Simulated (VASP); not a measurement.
Here is a VASP 6.6.1 calculation.

The input INCAR:

```
SYSTEM = MnO2
PREC     = Accurate       ! precision mode
ENCUT    = 700            ! plane-wave cutoff, eV
EDIFF    = 1E-6           ! SCF threshold, eV
ISMEAR   = -1             ! smearing method
SIGMA    = 0.05           ! smearing width, eV
LREAL    = .False.        ! projectors in reciprocal space
LASPH    = .True.         ! aspherical terms in the spheres
NELM     = 120            ! most SCF steps
ALGO     = Normal         ! electronic algorithm
ISIF     = 2              ! what is computed and relaxed
LWAVE    = .False.        ! write WAVECAR
LCHARG   = .True.         ! write CHGCAR
GGA      = PS             ! functional
LELF     = .True.         ! ELF
LVHAR    = .True.       
NBANDS   = 20             ! bands
GGA_COMPAT= .False.
```

Contents of KPOINTS:

```
regular mesh
0
Gamma
  11 11 11
  0 0 0
```

POSCAR

```
MnO2
1.0
    1.4284348394      0.8247072390      4.5839315268
   -1.4284348394      0.8247072390      4.5839315268
    0.0000000000     -1.6494144781      4.5839315268
Mn O
1 2
Direct
    0.0000000000      0.0000000000      0.0000000000
    0.7356355100      0.7356355100      0.7356355100
    0.2643644900      0.2643644900      0.2643644900
```

Potentials or basis: VASP PAW PBE potentials, release 64 (Mn_sv, O).

The run is started by

```sh
$ cat potpaw_PBE.64/Mn_sv/POTCAR potpaw_PBE.64/O/POTCAR > POTCAR
$ mpirun -np 1 vasp_std > vasp.out
```

(1) Predict the band gap on the k mesh.

(2) Estimate the largest force.

(3) Predict the pressure.

Answers

(1) zero (an odd number of electrons rules out a gap without spin polarisation).

(2) 0.561 eV/Å.

(3) -12.4 GPa.

Caveat: the stress differs along the axes, from -16 to -5 GPa; the PAW data sets were made with another functional, which shifts forces and pressure a little; an odd number of electrons without spin polarisation forces a metal; a magnetic or distorted state may lie lower; the run has no spin polarisation; semilocal functionals often make such compounds metallic where correlation or magnetic order opens a gap, which also shifts bond lengths.

Time and hardware: the PBEsol single point behind this (3 atoms in its input) took 4.1 min (wall time) on one MPI rank of Intel Xeon Platinum 8488C (Sapphire Rapids). The host was shared with other jobs.
